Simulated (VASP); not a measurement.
Write the native input for VASP 6.6.1 that does the following.

```yaml
Task: single point
Functional: PBE
Potentials_or_basis: VASP PAW PBE potentials, release 64 (Be, Zn, Se)
Cutoff: 600 eV
k_mesh: 5 × 5 × 5
Occupations: gaussian, width 0.2 eV
Spin: no spin polarisation
Dipole_correction: no
Further_INCAR_settings: ALGO = Normal; EDIFF = 1e-06; NBANDS = 20
```

The structure of Be3ZnSe lies in POSCAR:

```
Be3ZnSe
1.0
    0.0000000000      2.5074418685      5.2792401861
    2.5074462289      0.0000000000      5.2792401861
    2.5074462289      2.5074418685      0.0000000000
Be Zn Se
3 1 1
Direct
    0.2272400309      0.2272400309      0.2727599691
    0.7272400309      0.7272400309      0.7727599691
    0.5991354499      0.5991354499      0.4008645501
    1.0744255111      1.0744255111     -0.0744255111
    0.3719463772      0.3719463772      0.6280536228
```

The cell was generated, and may not be a known phase.

One way to write it, as run:

INCAR

```
SYSTEM = Be3ZnSe
PREC = Accurate
ENCUT = 600
EDIFF = 1E-6
ISMEAR = 0
SIGMA = 0.2
LREAL = .False.
LASPH = .True.
NELM = 120
ALGO = Normal
ISIF = 2
LWAVE = .False.
LCHARG = .False.
GGA = PE
NBANDS = 20
GGA_COMPAT = .False.
```

KPOINTS

```
Automatic mesh
0
Gamma
  5 5 5
  0 0 0
```

Potentials or basis: VASP PAW PBE potentials, release 64 (Be, Zn, Se).

Run with:

```sh
$ cat potpaw_PBE.64/Be/POTCAR potpaw_PBE.64/Zn/POTCAR potpaw_PBE.64/Se/POTCAR > POTCAR
$ mpirun -np 1 vasp_std > vasp.out
```

Results of the run:

* Pressure: 0.2 GPa
* Largest force: 0.067 eV/Å
* Band gap on the k mesh: zero (bands 12 and 13 overlap by 2.47 eV)

Caveat: the k points lie up to 0.37 Å⁻¹ apart, too coarse for converged energies and pressures of a metal.

Run time: 42 s on 1 thread of Intel(R) Xeon(R) Processor (Emerald Rapids) (shared host), peak memory 0.25 GiB.
